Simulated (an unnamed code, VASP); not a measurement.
## One calculation of Ga, two programs

File INCAR:

```
PREC = Accurate
ENCUT = 520
EDIFF = 1E-7
ISMEAR = 0
SIGMA = 0.15
LREAL = F
LASPH = T
NELM = 60
ALGO = Fast
ISIF = 2
LWAVE = F
LCHARG = T
GGA = PS
LELF = T
LVHAR = T
NBANDS = 34
```

The input KPOINTS:

```
regular mesh
0
Gamma
  10 10 10
```

The input POSCAR:

```
Ga
1.0
    2.2350478178     -3.7986615528     -0.2235047818
    2.2350478178      3.7986615528     -0.2235047818
   -0.4489776120      0.0000000000      4.9387537321
Ga
4
Direct
    0.1559156097      0.8440843903      0.0832479706
    0.6559156097      0.3440843903      0.4167520294
    0.8440843903      0.1559156097      0.9167520294
    0.3440843903      0.6559156097      0.5832479706
```

Input for the unnamed code:

```yaml
crystal:
  lattice:
    - [2.2350478178, -3.7986615528, -0.2235047818]
    - [2.2350478178, 3.7986615528, -0.2235047818]
    - [-0.448977612, 0.0, 4.9387537321]
  atoms:
    - { symbol: Ga, position: [0.1559156097, 0.8440843903, 0.0832479706] }
    - { symbol: Ga, position: [0.6559156097, 0.3440843903, 0.4167520294] }
    - { symbol: Ga, position: [0.8440843903, 0.1559156097, 0.9167520294] }
    - { symbol: Ga, position: [0.3440843903, 0.6559156097, 0.5832479706] }
basis:
  ecutwfc: 420
kpoints:
  mp_grid: { grid: [10, 10, 10] }
hamiltonian:
  xc: pbesol
scf:
  occupations: { method: gaussian, width: 0.15 }
output:
  forces: true
  stress: true
  eigenvalues: true
  write_density: true
  write_potential: true
  elf: true
  volumetric_format: npy
```

Change from the starting cell: engineering shear strain xz -0.2000, normal strain along z +0.1000.

Alike in both runs: task single point; functional PBEsol; k mesh 10 × 10 × 10; occupations gaussian, width 0.15 eV; no spin polarisation.

```csv
,VASP,unnamed code
version,VASP 6.6.1,unnamed code
potentials or method,"VASP PAW PBE potentials, release 64 (Ga_d)","scalar-relativistic, plane waves, PAW"
plane-wave cutoff (eV),520,420
valence electrons in the cell,52,52
```

The unnamed code gave:

```
gap on the k mesh at the Fermi level (eV)                     : none
pressure (GPa)                                                : -2.2
traceless stress, the component that is largest in VASP (GPa) : 3.84
rms of the force components (eV/Å)                            : 0.252
```

Question: Which values does VASP return?

Answer: gap on the k mesh at the Fermi level (eV): none; pressure (GPa): -2.1; traceless stress, the component that is largest in VASP (GPa): 3.85; rms of the force components (eV/Å): 0.252.

VASP's potentials were made for PBE, not for PBEsol. Atom by atom the forces differ by 0.002 eV/Å (rms over components). A gap of «none» marks a metal or a gap that the smearing closes. The functional is the same, so the differences come from potentials, cutoffs and numerics.

How long it took:

|  | unnamed code | VASP |
| --- | --- | --- |
| wall time | 41 s | not given |
| run on | 4 threads | 1 core |
| processor | Intel Xeon at 2.5 GHz (Skylake/Cascade Lake) | virtual AMD Turin |
| launch command | `dft run input.yaml --threads 4 --pin off --max-ram 8192MiB --backend cpu --events-out ev --progress --plain --runs-dir out` | `mpirun -np 1 vasp_std > vasp.out` |

Each time is that of a single run on a shared host, so it is rough. A time includes anything else that the run computed. The unnamed code was a development build.
